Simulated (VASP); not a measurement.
SiO2, 6 atoms in the cell. The structure is tetragonal, space group P4_2/mnm (No. 136). The conventional cell has a = 4.190 Å, b = 4.190 Å, c = 2.670 Å, α = 90.00°, β = 90.00°, γ = 90.00°. Si (site symmetry mmm) has 6 O at 1.76 to 1.81 Å within 2.3 Å. O (site symmetry m2m) has 3 Si at 1.76 to 1.81 Å and 1 O at 2.30 Å within 2.3 Å. 

| Item | Value |
| --- | --- |
| Program | VASP 6.6.1 |
| Task | single point |
| Functional | PBE |
| Potentials or basis | VASP PAW PBE potentials, release 64 (Si, O) |
| Cutoff | 600 eV |
| k mesh | 4 × 4 × 6 |
| Occupations | gaussian, width 0.1 eV |
| Spin | no spin polarisation |
| Dipole correction | no |
| Further INCAR settings | ALGO = Normal; EDIFF = 1e-06; NBANDS = 25 |

Potentials or basis: VASP PAW PBE potentials, release 64 (Si, O).

Launch:

```bash
$ cat potpaw_PBE.64/Si/POTCAR potpaw_PBE.64/O/POTCAR > POTCAR
$ mpirun -np 1 vasp_std > vasp.out
```

Hardware: 1 thread of Intel Xeon 8481C, on a shared host.

Q: How long does it take, and how much memory?

A: It took 27 s on 1 thread of Intel Xeon 8481C, on a shared host, peak memory 0.18 GiB. Counts: scf iterations 12, k points 24.
